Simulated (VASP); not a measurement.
# AlGa3N4 (Cmm2) in VASP: notebook

Runs on AlGa3N4. Level: PBEsol. Tasks: single point.

Program: VASP 6.6.1. These are calculated values, not measurements. Logs are shortened: lines on timing, memory, paths and dates and some standing lists are left out, and cuts for length are marked.

### Step 1. The cell of the first run

It takes space group Cmm2 (No. 35, orthorhombic). Conventional cell: a = 6.324 Å, b = 6.324 Å, c = 4.472 Å, α = 90.00°, β = 90.00°, γ = 90.00°. Within 2.5 Å of Al (site symmetry mm2) lie 4 N at 1.89 Å. Ga (site symmetry mm2) has 4 N at 1.92 to 1.99 Å within 2.5 Å. Ga (site symmetry 2) has 4 N at 1.95 Å within 2.6 Å. Within 2.5 Å of N (site symmetry m) lie 1 Al at 1.89 Å and 3 Ga at 1.92 to 1.95 Å. N (site symmetry m) has 1 Al at 1.89 Å and 3 Ga at 1.95 to 1.99 Å within 2.5 Å.

### Step 2. Single point, PBEsol (atom 2 (Ga) moved +0.062 Å along Cartesian [0 0 1])

File INCAR:

```
SYSTEM = AlGa3N4
ALGO     = Normal         ! electronic algorithm
EDIFF    = 1E-6           ! SCF threshold, eV
ENCUT    = 520            ! plane-wave cutoff, eV
GGA      = PS             ! functional
ISIF     = 2              ! what is computed and relaxed
ISMEAR   = 0              ! smearing method
LASPH    = .TRUE.         ! aspherical terms in the spheres
LCHARG   = .TRUE.         ! write CHGCAR
LELF     = .TRUE.         ! ELF
LREAL    = .FALSE.        ! projectors in reciprocal space
LVHAR    = .TRUE.       
LWAVE    = .FALSE.        ! write WAVECAR
NBANDS   = 41             ! bands
NELM     = 100            ! most SCF steps
PREC     = Accurate       ! precision mode
SIGMA    = 0.05           ! smearing width, eV
```

File KPOINTS:

```
k-points
0
G
  6 6 6
  0 0 0
```

File POSCAR:

```
AlGa3N4
1.0
    4.4716853600      0.0000000000      0.0000000000
    0.0000000000      4.4716853600      0.0000000000
    0.0000000000      0.0000000000      4.4716853600
Al Ga N
1 3 4
Direct
    0.0000000000      0.0000000000      0.0000000000
    0.5000000000      0.5000000000      0.0139768331
    0.5000000000      0.0000000000      0.5000000000
    0.0000000000      0.5000000000      0.5000000000
    0.7557144200      0.7557144200      0.2442855800
    0.7557144200      0.2442855800      0.7557144200
    0.2442855800      0.7557144200      0.7557144200
    0.2442855800      0.2442855800      0.2442855800
```

Potentials or basis: VASP PAW PBE potentials, release 64 (Al, Ga_d, N).

Launch:

```sh
$ cat potpaw_PBE.64/Al/POTCAR potpaw_PBE.64/Ga_d/POTCAR potpaw_PBE.64/N/POTCAR > POTCAR
$ mpirun -np 1 vasp_std > vasp.out
```

OUTCAR:

```text
SYSTEM = AlGa3N4
   EDIFF = 1E-6
   ENCUT = 520
   GGA = PS
   ISIF = 2
   ISMEAR = 0
   LASPH = .TRUE.
   LREAL = .FALSE.
   NELM = 100
   PREC = Accurate

 ion  position               nearest neighbor table
   1  0.000  0.000  0.000-   5 1.89   6 1.89   7 1.89   8 1.89
   2  0.500  0.500  0.014-   5 1.92   8 1.92   7 1.99   6 1.99
   3  0.500  0.000  0.500-   5 1.95   6 1.95   7 1.95   8 1.95
   4  0.000  0.500  0.500-   5 1.95   6 1.95   7 1.95   8 1.95
   5  0.756  0.756  0.244-   1 1.89   2 1.92   3 1.95   4 1.95
   6  0.756  0.244  0.756-   1 1.89   3 1.95   4 1.95   2 1.99
   7  0.244  0.756  0.756-   1 1.89   3 1.95   4 1.95   2 1.99
   8  0.244  0.244  0.244-   1 1.89   2 1.92   3 1.95   4 1.95

  LATTYP: Found a simple cubic cell.
 ALAT       =     4.4716853600

  Lattice vectors:

 A1 = (   4.4716853600,   0.0000000000,   0.0000000000)
 A2 = (   0.0000000000,   4.4716853600,   0.0000000000)
 A3 = (   0.0000000000,   0.0000000000,   4.4716853600)

Analysis of symmetry for initial positions (statically):
=====================================================================
 Subroutine PRICEL returns:
 Original cell was already a primitive cell.

 Routine SETGRP: Setting up the symmetry group for a
 simple cubic supercell.

 Subroutine GETGRP returns: Found  4 space group operations
 (whereof  4 operations were pure point group operations)
 out of a pool of 48 trial point group operations.

The static configuration has the point symmetry C_2v.

Analysis of symmetry for dynamics (positions and initial velocities):
=====================================================================
 Subroutine PRICEL returns:
 Original cell was already a primitive cell.

 Routine SETGRP: Setting up the symmetry group for a
 simple cubic supercell.

 Subroutine GETGRP returns: Found  4 space group operations
 (whereof  4 operations were pure point group operations)
 out of a pool of 48 trial point group operations.

The dynamic configuration has the point symmetry C_2v.

 Subroutine INISYM returns: Found  4 space group operations
 (whereof  4 operations are pure point group operations),
 and found     1 'primitive' translations

----------------------------------------------------------------------------------------

                                     Primitive cell

  volume of cell :      89.4157

  direct lattice vectors                    reciprocal lattice vectors
     4.471685360  0.000000000  0.000000000     0.223629330  0.000000000  0.000000000
     0.000000000  4.471685360  0.000000000     0.000000000  0.223629330  0.000000000
     0.000000000  0.000000000  4.471685360     0.000000000  0.000000000  0.223629330

  length of vectors
     4.471685360  4.471685360  4.471685360     0.223629330  0.223629330  0.223629330

  position of ions in fractional coordinates (direct lattice)
     0.000000000  0.000000000  0.000000000
     0.500000000  0.500000000  0.013976833
     0.500000000  0.000000000  0.500000000
     0.000000000  0.500000000  0.500000000
     0.755714420  0.755714420  0.244285580
     0.755714420  0.244285580  0.755714420
     0.244285580  0.755714420  0.755714420
     0.244285580  0.244285580  0.244285580

  ion indices of the primitive-cell ions
   primitive index   ion index
                 1           1
                 2           2
                 3           3
                 4           4
                 5           5
                 6           6
                 7           7
                 8           8

----------------------------------------------------------------------------------------

 KPOINTS: k-points

Automatic generation of k-mesh.
 Grid dimensions read from file:
 generate k-points for:    6    6    6

 Generating k-lattice:

  Cartesian coordinates                     Fractional coordinates (reciprocal lattice)
     0.037271555  0.000000000  0.000000000     0.166666667  0.000000000  0.000000000
     0.000000000  0.037271555  0.000000000     0.000000000  0.166666667  0.000000000
     0.000000000  0.000000000  0.037271555     0.000000000  0.000000000  0.166666667

  Length of vectors
     0.037271555  0.037271555  0.037271555

  Shift w.r.t. Gamma in fractional coordinates (k-lattice)
     0.000000000  0.000000000  0.000000000

 Subroutine IBZKPT returns following result:
 ===========================================

 Found     52 irreducible k-points:

 Following reciprocal coordinates:
            Coordinates               Weight
  0.000000  0.000000  0.000000      1.000000
  0.166667  0.000000  0.000000      4.000000
  0.000000  0.000000  0.166667      2.000000
  0.333333  0.000000  0.000000      4.000000
  0.000000  0.000000  0.333333      2.000000
  0.500000  0.000000  0.000000      2.000000
[... 16 lines left out ...]
  0.333333  0.000000  0.500000      4.000000
  0.500000  0.500000  0.000000      1.000000
 [... further k-points ...]
   k-points           NKPTS =     52   k-points in BZ     NKDIM =     52   number of bands    NBANDS=     41
   number of dos      NEDOS =    301   number of ions     NIONS =      8
   total plane-waves  NPLWV =  46656
   dimension x,y,z NGX =    36 NGY =   36 NGZ =   36
   dimension x,y,z NGXF=    72 NGYF=   72 NGZF=   72
   ions per type =               1   3   4
   NGX,Y,Z   is equivalent  to a cutoff of  13.38, 13.38, 13.38 a.u.
   NGXF,Y,Z  is equivalent  to a cutoff of  26.77, 26.77, 26.77 a.u.
 SYSTEM =  AlGa3N4
   PREC   = accura    normal or accurate (medium, high low for compatibility)
   ISTART =      0    job   : 0-new  1-cont  2-samecut
   ICHARG =      2    charge: 1-file 2-atom 10-const
   ISPIN  =      1    spin polarized calculation?
   LNONCOLLINEAR =      F non collinear calculations
   LSORBIT =      F    spin-orbit coupling
   LASPH  =      T    aspherical Exc in radial PAW
   ENCUT  =  520.0 eV  38.22 Ry    6.18 a.u.   8.31  8.31  8.31*2*pi/ulx,y,z
   NELM   =    100;   NELMIN=  2; NELMDL= -5     # of ELM steps
   EDIFF  = 0.1E-05   stopping-criterion for ELM
   LREAL  =      F    real-space projection
   EDIFFG = 0.1E-04   stopping-criterion for IOM
   NSW    =      0    number of steps for IOM
   IBRION =     -1    ionic relax: 0-MD 1-quasi-New 2-CG
   NFREE  =      0    steps in history (QN), initial steepest desc. (CG)
   ISIF   =      2    stress and relaxation
   ISYM   =      2    0-nonsym 1-usesym 2-fastsym
   POTIM  = 0.5000    time-step for ionic-motion
   TEBEG  =    0.0;   TEEND  =   0.0 temperature during run
   PSTRESS=    0.0 pullay stress
   NELECT =      62.0000    total number of electrons
   NUPDOWN=      -1.0000    fix difference up-down
   EMIN   =  10.00;   EMAX   =-10.00  energy-range for DOS
   EFERMI =   0.00;   METHOD = LEGACY
   ISMEAR =     0;   SIGMA  =   0.05  broadening in eV -4-tet -1-fermi 0-gaus
   EFERMI_NEDOS =   21; number of points for ismear=-14 and -15
   IALGO  =     38    algorithm
   IMIX   =      4    mixing-type and parameters
     AMIX     =   0.40;   BMIX     =  1.00
     AMIX_MAG =   1.60;   BMIX_MAG =  1.00
  volume/ion in A,a.u.               =      11.18        75.43
  Fermi-wavevector in a.u.,A,eV,Ry     =   1.448997  2.738207 28.566688  2.099592
  Thomas-Fermi vector in A             =   2.566774
   LORBIT       =      0    0 simple, 1 ext, 2 COOP (PROOUT), +10 PAW based schemes
   GGA     = PS    functional components
   LHFCALC =     F    Hartree Fock is set to
   AEXX    =    0.0000 exact exchange contribution
   IVDW    =     0    specifies the selected vdW correction
   LEPSILON=     F    determine dielectric tensor
   LRPA    =     F    only Hartree local field effects (RPA)
 non-spin polarized calculation
 Gauss-broadening in eV      SIGMA  =   0.05
  energy-cutoff  :      520.00
  volume of cell :       89.42
 maximum number of plane-waves:      2469
 NGX is ok and might be reduce to    36

 number of electron      61.9999968 magnetization

 Free energy of the ion-electron system (eV)
  ---------------------------------------------------
  ext. energy  EPLUGINS =         0.00000000
  ---------------------------------------------------
  free energy    TOTEN  =       -54.93239810 eV

  energy without entropy =      -54.93239810  energy(sigma->0) =      -54.93239810

 E-fermi :   5.5160     XC(G=0): -11.7293

 val. band max:        5.3067158967   @ k =   0.0000   0.0000   0.0000
 cond. band min:       7.5631708082   @ k =   0.0000   0.0000   0.0000
 fundamental gap:      2.2564549115
 Fermi energy:         5.5159930165

 k-point     1 :       0.0000    0.0000    0.0000
  band No.  band energies     occupation
      1     -10.3914      2.00000
      2      -9.1847      2.00000
      3      -9.0860      2.00000
      4      -9.0019      2.00000
      5      -7.8377      2.00000
      6      -7.8187      2.00000
[... 33 lines left out ...]
     40      16.0484      0.00000
     41      16.1046      0.00000

 k-point     2 :       0.1667    0.0000    0.0000
  band No.  band energies     occupation
      1     -10.2795      2.00000
      2      -9.2092      2.00000
      3      -9.0865      2.00000
      4      -9.0168      2.00000
      5      -7.8331      2.00000
      6      -7.8164      2.00000
[... 33 lines left out ...]
     40      16.2388      0.00000
     41      16.2561      0.00000

 k-point     3 :       0.0000    0.0000    0.1667
  band No.  band energies     occupation
      1     -10.2806      2.00000
      2      -9.1865      2.00000
      3      -9.1215      2.00000
      4      -9.0032      2.00000
      5      -7.8338      2.00000
      6      -7.8144      2.00000
[... 875 lines left out ...]
      2      -9.3013      2.00000
      3      -9.2655      2.00000
      4      -9.0676      2.00000
      5      -7.8107      2.00000
      6      -7.7967      2.00000
[... 33 lines left out ...]
     40      14.8811      0.00000
     41      15.1266      0.00000

 k-point    24 :       0.5000    0.5000    0.0000
  band No.  band energies     occupation
      1      -9.4659      2.00000
      2      -9.3640      2.00000
      3      -9.1625      2.00000
      4      -9.1494      2.00000
      5      -7.8046      2.00000
      6      -7.8016      2.00000
[... 33 lines left out ...]
     40      15.0195      0.00000
     41      15.0392      0.00000

 [... further k-points ...]

------------------------ aborting loop because EDIFF is reached ----------------------------------------

  FORCE on cell =-STRESS in cart. coord.  units (eV):
  Direction    XX          YY          ZZ          XY          YZ          ZX
  --------------------------------------------------------------------------------------
  -------------------------------------------------------------------------------------
  Total       -0.2923152     -0.2923152     -0.4083338      0.4741471      0.0000000      0.0000000
  in kB       -5.2377931     -5.2377931     -7.3166480      8.4959115      0.0000000      0.0000000
  external PRESSURE =      -5.9307447 kB  Pullay stress =       0.0000000 kB

 VOLUME and BASIS-vectors are now :
 -----------------------------------------------------------------------------
  energy-cutoff  :      520.00
  volume of cell :       89.42
      direct lattice vectors                 reciprocal lattice vectors
     4.471685360  0.000000000  0.000000000     0.223629330  0.000000000  0.000000000
     0.000000000  4.471685360  0.000000000     0.000000000  0.223629330  0.000000000
     0.000000000  0.000000000  4.471685360     0.000000000  0.000000000  0.223629330

 POSITION                                       TOTAL-FORCE (eV/Angst)
 -----------------------------------------------------------------------------------
      0.00000      0.00000      0.00000         0.000000      0.000000     -0.191691
      2.23584      2.23584      0.06250         0.000000      0.000000     -1.057890
      2.23584      0.00000      2.23584         0.000000      0.000000      0.280887
      0.00000      2.23584      2.23584         0.000000      0.000000      0.280887
      3.37932      3.37932      1.09237         0.068893      0.068893      0.262122
      3.37932      1.09237      3.37932        -0.194292      0.194292      0.081782
      1.09237      3.37932      3.37932         0.194292     -0.194292      0.081782
      1.09237      1.09237      1.09237        -0.068893     -0.068893      0.262122
 -----------------------------------------------------------------------------------
    total drift:                               -0.000000     -0.000000     -0.000051

  FREE ENERGIE OF THE ION-ELECTRON SYSTEM (eV)
  ---------------------------------------------------
  free  energy   TOTEN  =       -54.9323981011 eV

  energy  without entropy=      -54.9323981011  energy(sigma->0) =      -54.93239810
```

Wall time 2.7 min (1 thread of Intel Xeon (Emerald Rapids), shared host); peak memory 0.3 GiB.

What came out:

- Free energy: -54.9324 eV
- Pressure: -0.6 GPa
- Largest force: 1.058 eV/Å
- Band gap on the k mesh: 2.26 eV

Forces on the atoms (eV/Å):
```
Al   0.000  0.000 -0.192
Ga   0.000  0.000 -1.058
Ga   0.000  0.000  0.281
Ga   0.000  0.000  0.281
N    0.069  0.069  0.262
N   -0.194  0.194  0.082
N    0.194 -0.194  0.082
N   -0.069 -0.069  0.262
```

Stress tensor (GPa, compression positive):
```
-0.52  0.85  0.00
 0.85 -0.52  0.00
 0.00  0.00 -0.73
```

Levels at points of the mesh, in eV from the valence-band top:
```csv
k point,band 29,band 30,band 31,band 32,band 33,band 34
"(0.00, 0.00, 0.00)",-0.05,-0.03,0.00,2.26,3.16,3.32
"(0.50, 0.00, 0.00)",-1.50,-1.21,-1.21,4.78,4.90,6.12
"(0.00, 0.00, 0.50)",-1.42,-1.25,-1.14,4.75,4.96,6.01
"(0.50, 0.50, 0.00)",-1.03,-0.82,-0.62,6.55,6.77,6.77
"(0.00, 0.50, 0.50)",-0.98,-0.96,-0.62,6.55,6.78,6.79
"(0.50, 0.50, 0.50)",-0.75,-0.65,-0.60,4.86,4.88,4.89
```

Caveat: the cell differs from its parent crystal (atom 2 (Ga) moved +0.062 Å along Cartesian [0 0 1]); the PAW data sets were made with another functional, which shifts forces and pressure a little.

### Step 3. Single point, PBEsol (atom 2 (Ga) moved +0.037 Å along Cartesian [0 0 1])

File INCAR:

```
SYSTEM = AlGa3N4
PREC = Accurate
ENCUT = 520
EDIFF = 1E-7
ISMEAR = 0
SIGMA = 0.05
LREAL = .False.
LASPH = .True.
NELM = 80
ALGO = Normal
ISIF = 2
LWAVE = .False.
LCHARG = .False.
GGA = PS
NBANDS = 41
```

File KPOINTS:

```
Automatic mesh
0
Gamma
  6 6 6
  0 0 0
```

Edit POSCAR of step 2 so:

```diff
@@ -9,3 +9,3 @@
     0.0000000000      0.0000000000      0.0000000000
-    0.5000000000      0.5000000000      0.0139768331
+    0.5000000000      0.5000000000      0.0083860999
     0.5000000000      0.0000000000      0.5000000000
```

Potentials or basis: VASP PAW PBE potentials, release 64 (Al, Ga_d, N).

Launch:

```sh
$ cat potpaw_PBE.64/Al/POTCAR potpaw_PBE.64/Ga_d/POTCAR potpaw_PBE.64/N/POTCAR > POTCAR
$ mpirun -np 1 vasp_std > vasp.out
```

It took 3.1 min on 1 thread of Intel Xeon (Emerald Rapids), shared host; peak memory 0.3 GiB.

The run converged. Its results:

```yaml
Free_energy: -54.9536 eV
Pressure: -0.6 GPa
Largest_force: 0.636 eV/Å
Band_gap_on_the_k_mesh: 2.27 eV
```

Forces in eV/Å, atoms in the order of the input:
```
Al   0.000  0.000 -0.115
Ga   0.000  0.000 -0.636
Ga   0.000  0.000  0.169
Ga   0.000  0.000  0.169
N    0.004  0.004  0.188
N   -0.153  0.153  0.019
N    0.153 -0.153  0.019
N   -0.004 -0.004  0.188
```

Stress tensor (GPa, compression positive):
```
-0.61  0.51  0.00
 0.51 -0.61  0.00
 0.00  0.00 -0.69
```

Levels at points of the mesh, in eV from the valence-band top:
```
           k point  band 27  band 28  band 29  band 30  band 31  band 32  band 33  band 34  band 35  band 36
(0.00, 0.00, 0.00)    -2.46    -2.44    -0.03    -0.02     0.00     2.28     3.23     3.33     3.42     6.40
(0.50, 0.00, 0.00)    -2.84    -1.49    -1.49    -1.20    -1.20     4.81     4.92     6.13     6.13     7.63
(0.00, 0.00, 0.50)    -2.85    -1.57    -1.42    -1.24    -1.16     4.79     4.94     6.06     6.18     7.63
(0.50, 0.50, 0.00)    -3.05    -1.05    -1.00    -0.87    -0.61     6.58     6.79     6.79     7.21     7.26
(0.00, 0.50, 0.50)    -3.00    -1.00    -0.96    -0.95    -0.61     6.58     6.79     6.79     7.20     7.25
(0.50, 0.50, 0.50)    -0.78    -0.75    -0.74    -0.67    -0.63     4.88     4.89     4.90     6.14     8.82
```

Caveat: the cell differs from its parent crystal (atom 2 (Ga) moved +0.037 Å along Cartesian [0 0 1]); the PAW data sets were made with another functional, which shifts forces and pressure a little.

### Step 4. Single point, PBEsol (atom 2 (Ga) moved +0.013 Å along Cartesian [0 0 1])

File INCAR:

```
  PREC = Accurate
  ENCUT = 520
  EDIFF = 1E-7
  ISMEAR = 0
  SIGMA = 0.05
  LREAL = F
  LASPH = T
  NELM = 100
  ALGO = Normal
  ISIF = 2
  LWAVE = F
  LCHARG = F
  GGA = PS
  NBANDS = 41
```

File KPOINTS:

```
regular mesh
0
Gamma
  6 6 6
```

Edit POSCAR of step 3 so:

```diff
@@ -9,3 +9,3 @@
     0.0000000000      0.0000000000      0.0000000000
-    0.5000000000      0.5000000000      0.0083860999
+    0.5000000000      0.5000000000      0.0027953666
     0.5000000000      0.0000000000      0.5000000000
```

Launch:

```sh
$ cat potpaw_PBE.64/Al/POTCAR potpaw_PBE.64/Ga_d/POTCAR potpaw_PBE.64/N/POTCAR > POTCAR
$ mpirun -np 1 vasp_std > vasp.out
```

It took 3 min on 1 thread of Intel Xeon (Emerald Rapids), shared host; peak memory 0.3 GiB.

It converged, with:

```yaml
Free_energy: -54.9642 eV
Pressure: -0.7 GPa
Largest_force: 0.212 eV/Å
Band_gap_on_the_k_mesh: 2.29 eV
```

Forces in eV/Å, atoms in the order of the input:
```
Al   0.000  0.000 -0.038
Ga   0.000  0.000 -0.212
Ga   0.000  0.000  0.056
Ga   0.000  0.000  0.056
N   -0.054 -0.054  0.116
N   -0.106  0.106 -0.047
N    0.106 -0.106 -0.047
N    0.054  0.054  0.116
```

Stress tensor (GPa, compression positive):
```
-0.67  0.17  0.00
 0.17 -0.67  0.00
 0.00  0.00 -0.68
```

Levels at points of the mesh, in eV from the valence-band top:
```
           k point  band 27  band 28  band 29  band 30  band 31  band 32  band 33  band 34  band 35  band 36
(0.00, 0.00, 0.00)    -2.46    -2.45    -0.01    -0.01     0.00     2.29     3.31     3.34     3.37     6.41
(0.50, 0.00, 0.00)    -2.84    -1.48    -1.48    -1.19    -1.19     4.82     4.93     6.14     6.14     7.64
(0.00, 0.00, 0.50)    -2.84    -1.51    -1.45    -1.21    -1.18     4.82     4.94     6.12     6.16     7.64
(0.50, 0.50, 0.00)    -3.04    -0.99    -0.98    -0.91    -0.61     6.60     6.80     6.80     7.23     7.27
(0.00, 0.50, 0.50)    -3.03    -0.99    -0.95    -0.94    -0.61     6.60     6.80     6.80     7.23     7.27
(0.50, 0.50, 0.50)    -0.74    -0.74    -0.70    -0.68    -0.66     4.90     4.90     4.91     6.15     8.88
```

Caveat: the cell differs from its parent crystal (atom 2 (Ga) moved +0.013 Å along Cartesian [0 0 1]); the PAW data sets were made with another functional, which shifts forces and pressure a little.

### Step 5. Overview

```tsv
cell	gap on the mesh (eV)	pressure (GPa)	largest force (eV/Å)
as given, atomic positions A	2.26	-0.6	1.06
as given, atomic positions B	2.27	-0.6	0.64
as given, atomic positions C	2.29	-0.7	0.21
```

Alike in all rows: task single point; level PBEsol; potentials or basis VASP PAW PBE potentials, release 64 (Al, Ga_d, N); no spin polarisation; k mesh 6 × 6 × 6; cutoff (eV) 520; smearing gaussian 0.05 eV.

Caveats: the PAW data sets were made with another functional, which shifts forces and pressure a little.

Absolute energies hang on the potentials; compare differences alone.
